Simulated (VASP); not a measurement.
# Cu (Fm-3m) in VASP: single point with LDA

Aim: the single point of Cu with LDA.

Program: VASP 6.6.1. These are calculated values, not measurements. Logs are shortened: lines on timing, memory, paths and dates and some standing lists are left out, and cuts for length are marked.

### Step 1. The cell of the first run

The structure is cubic, space group Fm-3m (No. 225). The conventional cell has a = 3.615 Å, b = 3.615 Å, c = 3.615 Å, α = 90.00°, β = 90.00°, γ = 90.00°. Cu (site symmetry m-3m) has 12 Cu at 2.56 Å within 3.4 Å.

### Step 2. Single point, LDA

INCAR

```
SYSTEM = Cu
  ALGO = Fast
  EDIFF = 1E-7
  ENCUT = 520
  ISIF = 2
  ISMEAR = 0
  LASPH = .TRUE.
  LCHARG = .TRUE.
  LELF = .TRUE.
  LREAL = .FALSE.
  LVHAR = .TRUE.
  LWAVE = .FALSE.
  NBANDS = 18
  NELM = 80
  PREC = Accurate
  SIGMA = 0.15
```

KPOINTS

```
k-points
0
G
  18 18 14
  0 0 0
```

POSCAR

```
Cu
1.0
    0.0000000000     -1.8075000000     -1.8075000000
    0.0000000000      1.8075000000     -1.8075000000
    3.6150000000      0.0000000000      0.0000000000
Cu
2
Direct
    0.5000000000      0.5000000000      0.5000000000
    0.0000000000      0.0000000000      0.0000000000
```

Potentials or basis: VASP PAW LDA potentials, release 64 (Cu).

Run with:

```
> cat potpaw_LDA.64/Cu/POTCAR > POTCAR
> mpirun -np 1 vasp_std > vasp.out
```

OUTCAR:

```text
SYSTEM = Cu
   EDIFF = 1E-7
   ENCUT = 520
   ISIF = 2
   ISMEAR = 0
   LASPH = .TRUE.
   LREAL = .FALSE.
   NELM = 80
   PREC = Accurate

 ion  position               nearest neighbor table
   1  0.500  0.500  0.500-   2 2.56   2 2.56   2 2.56   2 2.56   2 2.56   2 2.56   2 2.56   2 2.56

   2  0.000  0.000  0.000-   1 2.56   1 2.56   1 2.56   1 2.56   1 2.56   1 2.56   1 2.56   1 2.56

  LATTYP: Found a simple tetragonal cell.
 ALAT       =     2.5561910140
 C/A-ratio  =     1.4142135624

  Lattice vectors:

 A1 = (   0.0000000000,  -1.8075000000,  -1.8075000000)
 A2 = (   0.0000000000,   1.8075000000,  -1.8075000000)
 A3 = (   3.6150000000,   0.0000000000,   0.0000000000)

Analysis of symmetry for initial positions (statically):
=====================================================================
 Subroutine PRICEL returns following result:

  LATTYP: Found a face centered cubic cell.
 ALAT       =     3.6150000000

  Lattice vectors:

 A1 = (  -1.8075000000,   0.0000000000,   1.8075000000)
 A2 = (  -1.8075000000,  -1.8075000000,   0.0000000000)
 A3 = (  -0.0000000000,  -1.8075000000,   1.8075000000)

   2 primitive cells build up your supercell.

 Routine SETGRP: Setting up the symmetry group for a
 simple tetragonal supercell.

 Subroutine GETGRP returns: Found 16 space group operations
 (whereof 16 operations were pure point group operations)
 out of a pool of 16 trial point group operations.

The static configuration has the point symmetry D_4h.

Analysis of symmetry for dynamics (positions and initial velocities):
=====================================================================
 Subroutine PRICEL returns following result:

  LATTYP: Found a face centered cubic cell.
 ALAT       =     3.6150000000

  Lattice vectors:

 A1 = (  -1.8075000000,   0.0000000000,   1.8075000000)
 A2 = (  -1.8075000000,  -1.8075000000,   0.0000000000)
 A3 = (  -0.0000000000,  -1.8075000000,   1.8075000000)

   2 primitive cells build up your supercell.

 Routine SETGRP: Setting up the symmetry group for a
 simple tetragonal supercell.

 Subroutine GETGRP returns: Found 16 space group operations
 (whereof 16 operations were pure point group operations)
 out of a pool of 16 trial point group operations.

The dynamic configuration has the point symmetry D_4h.

 Subroutine INISYM returns: Found 16 space group operations
 (whereof 16 operations are pure point group operations),
 and found     2 'primitive' translations

----------------------------------------------------------------------------------------

                                     Primitive cell

  volume of cell :      11.8104

  direct lattice vectors                    reciprocal lattice vectors
    -1.807500000  0.000000000  1.807500000    -0.276625173  0.276625173  0.276625173
    -1.807500000 -1.807500000  0.000000000    -0.276625173 -0.276625173 -0.276625173
    -0.000000000 -1.807500000  1.807500000     0.276625173 -0.276625173  0.276625173

  length of vectors
     2.556191014  2.556191014  2.556191014     0.479128854  0.479128854  0.479128854

  position of ions in fractional coordinates (direct lattice)
     0.000000000  0.000000000  1.000000000

  ion indices of the primitive-cell ions
   primitive index   ion index
                 1           1

----------------------------------------------------------------------------------------

 KPOINTS: k-points

Automatic generation of k-mesh.
 Grid dimensions read from file:
 generate k-points for:   18   18   14

 Generating k-lattice:

  Cartesian coordinates                     Fractional coordinates (reciprocal lattice)
     0.000000000 -0.015368065 -0.015368065     0.055555556  0.000000000  0.000000000
     0.000000000  0.015368065 -0.015368065     0.000000000  0.055555556  0.000000000
     0.019758941  0.000000000  0.000000000     0.000000000  0.000000000  0.071428571

  Length of vectors
     0.021733726  0.021733726  0.019758941

  Shift w.r.t. Gamma in fractional coordinates (k-lattice)
     0.000000000  0.000000000  0.000000000

 Subroutine IBZKPT returns following result:
 ===========================================

 Found    440 irreducible k-points:

 Following reciprocal coordinates:
            Coordinates               Weight
  0.000000  0.000000  0.000000      1.000000
  0.055556  0.000000  0.000000      4.000000
  0.111111  0.000000  0.000000      4.000000
  0.166667  0.000000  0.000000      4.000000
  0.222222  0.000000  0.000000      4.000000
  0.277778  0.000000  0.000000      4.000000
[... 16 lines left out ...]
  0.277778  0.111111  0.000000      8.000000
  0.333333  0.111111  0.000000      8.000000
 [... further k-points ...]
   k-points           NKPTS =    440   k-points in BZ     NKDIM =    440   number of bands    NBANDS=     18
   number of dos      NEDOS =    301   number of ions     NIONS =      2
   total plane-waves  NPLWV =  11200
   dimension x,y,z NGX =    20 NGY =   20 NGZ =   28
   dimension x,y,z NGXF=    40 NGYF=   40 NGZF=   56
   ions per type =               2
   NGX,Y,Z   is equivalent  to a cutoff of  13.01, 13.01, 12.88 a.u.
   NGXF,Y,Z  is equivalent  to a cutoff of  26.01, 26.01, 25.75 a.u.
 SYSTEM =  Cu
   PREC   = accura    normal or accurate (medium, high low for compatibility)
   ISTART =      0    job   : 0-new  1-cont  2-samecut
   ICHARG =      2    charge: 1-file 2-atom 10-const
   ISPIN  =      1    spin polarized calculation?
   LNONCOLLINEAR =      F non collinear calculations
   LSORBIT =      F    spin-orbit coupling
   LASPH  =      T    aspherical Exc in radial PAW
   ENCUT  =  520.0 eV  38.22 Ry    6.18 a.u.   4.75  4.75  6.72*2*pi/ulx,y,z
   NELM   =     80;   NELMIN=  2; NELMDL= -5     # of ELM steps
   EDIFF  = 0.1E-06   stopping-criterion for ELM
   LREAL  =      F    real-space projection
   EDIFFG = 0.1E-05   stopping-criterion for IOM
   NSW    =      0    number of steps for IOM
   IBRION =     -1    ionic relax: 0-MD 1-quasi-New 2-CG
   NFREE  =      0    steps in history (QN), initial steepest desc. (CG)
   ISIF   =      2    stress and relaxation
   ISYM   =      2    0-nonsym 1-usesym 2-fastsym
   POTIM  = 0.5000    time-step for ionic-motion
   TEBEG  =    0.0;   TEEND  =   0.0 temperature during run
   PSTRESS=    0.0 pullay stress
   NELECT =      22.0000    total number of electrons
   NUPDOWN=      -1.0000    fix difference up-down
   EMIN   =  10.00;   EMAX   =-10.00  energy-range for DOS
   EFERMI =   0.00;   METHOD = LEGACY
   ISMEAR =     0;   SIGMA  =   0.15  broadening in eV -4-tet -1-fermi 0-gaus
   EFERMI_NEDOS =   21; number of points for ismear=-14 and -15
   IALGO  =     68    algorithm
   IMIX   =      4    mixing-type and parameters
     AMIX     =   0.40;   BMIX     =  1.00
     AMIX_MAG =   1.60;   BMIX_MAG =  1.00
  volume/ion in A,a.u.               =      11.81        79.70
  Fermi-wavevector in a.u.,A,eV,Ry     =   1.598763  3.021224 34.777078  2.556043
  Thomas-Fermi vector in A             =   2.696162
   LORBIT       =      0    0 simple, 1 ext, 2 COOP (PROOUT), +10 PAW based schemes
   GGA     = CA    functional components
   LHFCALC =     F    Hartree Fock is set to
   AEXX    =    0.0000 exact exchange contribution
   IVDW    =     0    specifies the selected vdW correction
   LEPSILON=     F    determine dielectric tensor
   LRPA    =     F    only Hartree local field effects (RPA)
 non-spin polarized calculation
 RMM-DIIS sequential band-by-band and
 Gauss-broadening in eV      SIGMA  =   0.15
  energy-cutoff  :      520.00
  volume of cell :       23.62
 maximum number of plane-waves:       664
 NGX is ok and might be reduce to    20

 number of electron      21.9999942 magnetization

 Free energy of the ion-electron system (eV)
  ---------------------------------------------------
  ext. energy  EPLUGINS =         0.00000000
  ---------------------------------------------------
  free energy    TOTEN  =        -9.35101678 eV

  energy without entropy =       -9.34431068  energy(sigma->0) =       -9.34766373

 E-fermi :   7.3474     XC(G=0): -13.1023

 val. band max:        7.3451548824   @ k =   0.5000   0.1667   0.1429
 cond. band min:       7.3640402254   @ k =   0.4444   0.3333   0.1429
 fundamental gap:      0.0188853429
 Fermi energy:         7.3474400503

 k-point     1 :       0.0000    0.0000    0.0000
  band No.  band energies     occupation
      1      -2.0105      2.00000
      2       2.4321      2.00000
      3       2.8736      2.00000
      4       4.2645      2.00000
      5       4.2645      2.00000
      6       4.2663      2.00000
[... 10 lines left out ...]
     17      27.5944      0.00000
     18      30.0238      0.00000

 k-point     2 :       0.0556    0.0000    0.0000
  band No.  band energies     occupation
      1      -1.9355      2.00000
      2       2.4672      2.00000
      3       2.8947      2.00000
      4       4.2468      2.00000
      5       4.2777      2.00000
      6       4.2839      2.00000
[... 10 lines left out ...]
     17      28.1315      0.00000
     18      29.6658      0.00000

 k-point     3 :       0.1111    0.0000    0.0000
  band No.  band energies     occupation
      1      -1.7118      2.00000
      2       2.5680      2.00000
      3       2.9563      2.00000
      4       4.1964      2.00000
      5       4.3169      2.00000
      6       4.3314      2.00000
[... 10 lines left out ...]
     17      28.4013      0.00000
     18      29.5057      0.00000

 k-point     4 :       0.1667    0.0000    0.0000
  band No.  band energies     occupation
      1      -1.3446      2.00000
      2       2.7217      2.00000
      3       3.0531      2.00000
      4       4.1198      2.00000
      5       4.3807      2.00000
      6       4.3921      2.00000
[... 375 lines left out ...]
      4       3.9032      2.00000
      5       4.4407      2.00000
      6       4.5199      2.00000
[... 10 lines left out ...]
     17      25.7624      0.00000
     18      29.6149      0.00000

 k-point    23 :       0.2778    0.1111    0.0000
  band No.  band energies     occupation
      1       0.0444      2.00000
      2       3.1781      2.00000
      3       3.3864      2.00000
      4       3.8025      2.00000
      5       4.1761      2.00000
      6       4.4711      2.00000
[... 10 lines left out ...]
     17      24.0223      0.00000
     18      29.5634      0.00000

 k-point    24 :       0.3333    0.1111    0.0000
  band No.  band energies     occupation
      1       0.7355      2.00000
      2       3.3587      2.00000
      3       3.4418      2.00000
      4       3.7127      2.00000
      5       3.9567      2.00000
      6       4.3639      2.00000
[... 10 lines left out ...]
     17      22.3892      0.00000
     18      28.1732      0.00000

 [... further k-points ...]

------------------------ aborting loop because EDIFF is reached ----------------------------------------

  FORCE on cell =-STRESS in cart. coord.  units (eV):
  Direction    XX          YY          ZZ          XY          YZ          ZX
  --------------------------------------------------------------------------------------
  -------------------------------------------------------------------------------------
  Total       -1.7709421     -1.7174503     -1.7174503      0.0000000      0.0000000     -0.0000000
  in kB     -120.1213034   -116.4930050   -116.4930050      0.0000000      0.0000000     -0.0000000
  external PRESSURE =    -117.7024378 kB  Pullay stress =       0.0000000 kB

 VOLUME and BASIS-vectors are now :
 -----------------------------------------------------------------------------
  energy-cutoff  :      520.00
  volume of cell :       23.62
      direct lattice vectors                 reciprocal lattice vectors
     0.000000000 -1.807500000 -1.807500000     0.000000000 -0.276625173 -0.276625173
     0.000000000  1.807500000 -1.807500000     0.000000000  0.276625173 -0.276625173
     3.615000000  0.000000000  0.000000000     0.276625173  0.000000000  0.000000000

 POSITION                                       TOTAL-FORCE (eV/Angst)
 -----------------------------------------------------------------------------------
      1.80750      0.00000     -1.80750        -0.000000      0.000000     -0.000000
      0.00000      0.00000      0.00000         0.000000     -0.000000      0.000000
 -----------------------------------------------------------------------------------
    total drift:                                0.000000      0.000000     -0.000000

  FREE ENERGIE OF THE ION-ELECTRON SYSTEM (eV)
  ---------------------------------------------------
  free  energy   TOTEN  =        -9.3510167774 eV

  energy  without entropy=       -9.3443106772  energy(sigma->0) =       -9.34766373
```

Wall time 1.8 min (1 thread of Intel Xeon Platinum 8488C (Sapphire Rapids), shared host); peak memory 0.25 GiB.

What came out:

```yaml
Free_energy: -9.3510 eV
Pressure: -11.8 GPa
Band_gap_on_the_k_mesh: zero (bands 11 and 12 overlap by 8.15 eV)
```

Caveat: the cell stands under tension.
